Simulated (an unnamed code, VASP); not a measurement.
# TiO2 in VASP and in the unnamed code

Contents of INCAR:

```
ALGO = Normal ; EDIFF = 1E-7
EDIFFG = -0.02 ; ENCUT = 520
GGA = PE ; IBRION = 2
ISIF = 2 ; ISMEAR = -1
LASPH = True ; LCHARG = False
LREAL = False ; LWAVE = False
NELM = 80 ; NSW = 80
PREC = Accurate ; SIGMA = 0.02
```

KPOINTS

```
k-points
0
Gamma
  7 7 10
```

The input POSCAR:

```
TiO2
1.0
    4.5940000000      0.0000000000      0.0000000000
    0.0000000000      4.5940000000      0.0000000000
    0.0000000000      0.0000000000      2.8702300000
Ti O
2 4
Direct
    0.0000000000      0.0000000000      0.0000000000
    0.5000000000      0.5000000000      0.5000000000
    0.3042802931      0.3042802931      0.0000000000
    0.1957197069      0.8042802931      0.5000000000
    0.6957197069      0.6957197069      0.0000000000
    0.8042802931      0.1957197069      0.5000000000
```

Input for the unnamed code:

```yaml
crystal:
  lattice:
    - [4.594, 0.0, 0.0]
    - [0.0, 4.594, 0.0]
    - [0.0, 0.0, 2.87023]
  atoms:
    - { symbol: Ti, position: [0.0, 0.0, 0.0] }
    - { symbol: Ti, position: [0.5, 0.5, 0.5] }
    - { symbol: O, position: [0.3042802931, 0.3042802931, 0.0] }
    - { symbol: O, position: [0.1957197069, 0.8042802931, 0.5] }
    - { symbol: O, position: [0.6957197069, 0.6957197069, 0.0] }
    - { symbol: O, position: [0.8042802931, 0.1957197069, 0.5] }
kpoints:
  mp_grid: { grid: [7, 7, 10] }
scf:
  occupations: { method: fermi_dirac, width: 0.02 }
hamiltonian:
  xc: pbe
  pseudopotentials: { kind: paw }
output:
  forces: true
  stress: true
  populations: true
  efg:
    quadrupole_moments_barn: { Ti: 0.247, O: -0.02558 }
    contact_densities: true
relax:
  f_tol: 0.02
  max_steps: 60
```

Change from the starting cell: z stretched by -3 %, ions relaxed.

Alike in both runs: task relaxation of the atoms; functional PBE; k mesh 7 × 7 × 10; occupations fermi-dirac, width 0.02 eV; no spin polarisation.

|  | VASP | unnamed code |
| --- | --- | --- |
| version | VASP 6.6.1 | unnamed code |
| potentials or method | VASP PAW PBE potentials, release 64 (Ti_sv, O) | plane-wave PAW, scalar-relativistic |
| plane-wave cutoff (eV) | 520 | 420 |
| valence electrons in the cell | 48 | 48 |

|  | VASP | unnamed code | unnamed code less VASP |
| --- | --- | --- | --- |
| gap on the k mesh at the Fermi level, each at its own relaxed structure (eV) | 1.89 | 1.93 | +0.037 |

The unnamed code's warnings: stress scf threshold loose.

Time and hardware:

- unnamed code: 14 s of wall time on 1 thread of an Intel Xeon 6975P-C (Granite Rapids), started by `dft run input.yaml --threads 1 --pin off --max-ram 3072MiB --backend cpu --events-out ev --progress --plain --runs-dir out`.

Each time is that of a single run on a shared host, so it is rough. The unnamed code's time covers its whole relaxation, of 4 steps. The unnamed code was a development build. These times show the scale of the cost.
